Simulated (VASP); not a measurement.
Set up this calculation in VASP 6.6.1, as the native input.

* Task: single point
* Functional: PBE
* Potentials or basis: VASP PAW PBE potentials, release 64 (Pt, Te)
* Cutoff: 500 eV
* k mesh: 5 × 5 × 5
* Occupations: gaussian, width 0.05 eV
* Spin: collinear spin, zero start
* Starting moments: [0.0, 0.0] μB
* Hubbard terms: Pt d U = 5.0 eV
* Dipole correction: no
* Further INCAR settings: ALGO = Normal; EDIFF = 1e-06; NBANDS = 19

The structure of TePt lies in POSCAR:

```
TePt
1.0
    0.0000000000      3.2450425500      3.2450425500
    3.2450425500      0.0000000000      3.2450425500
    3.2450425500      3.2450425500      0.0000000000
Pt Te
1 1
Direct
    0.0000000000      0.0000000000      0.0000000000
    0.2500000000      0.2500000000      0.2500000000
```

The input as run:

INCAR

```
SYSTEM = TePt
ALGO = Normal
EDIFF = 1E-6
ENCUT = 500
GGA = PE
GGA_COMPAT = .FALSE.
ISIF = 2
ISMEAR = 0
ISPIN = 2
LASPH = .TRUE.
LCHARG = .TRUE.
LDAU = .TRUE.
LDAUJ = 0 0
LDAUL = 2 -1
LDAUPRINT = 1
LDAUTYPE = 2
LDAUU = 5 0
LELF = .TRUE.
LMAXMIX = 4
LORBIT = 11
LREAL = .FALSE.
LVHAR = .TRUE.
LWAVE = .FALSE.
MAGMOM = 0 0
NBANDS = 19
NELM = 200
PREC = Accurate
SIGMA = 0.05
```

KPOINTS

```
k-points
0
G
  5 5 5
  0 0 0
```

Potentials or basis: VASP PAW PBE potentials, release 64 (Pt, Te).

Run with:

```sh
$ cat potpaw_PBE.64/Pt/POTCAR potpaw_PBE.64/Te/POTCAR > POTCAR
$ mpirun -np 1 vasp_std > vasp.out
```

Results of the run:

* Pressure: -11.2 GPa
* Band gap on the k mesh: zero (filled and empty bands overlap)
* Net moment: 0.00 μB per cell
* Valence electrons inside the program's atomic spheres: Pt 9.38; Te 3.17

Caveat: the cell stands under tension; spin-orbit coupling is left out, which moves the levels of the heavy elements; the U is typed as a test and isn't derived for this compound.

It took 19 s on 1 thread of Intel Xeon 8481C (shared host), peak memory 0.24 GiB.
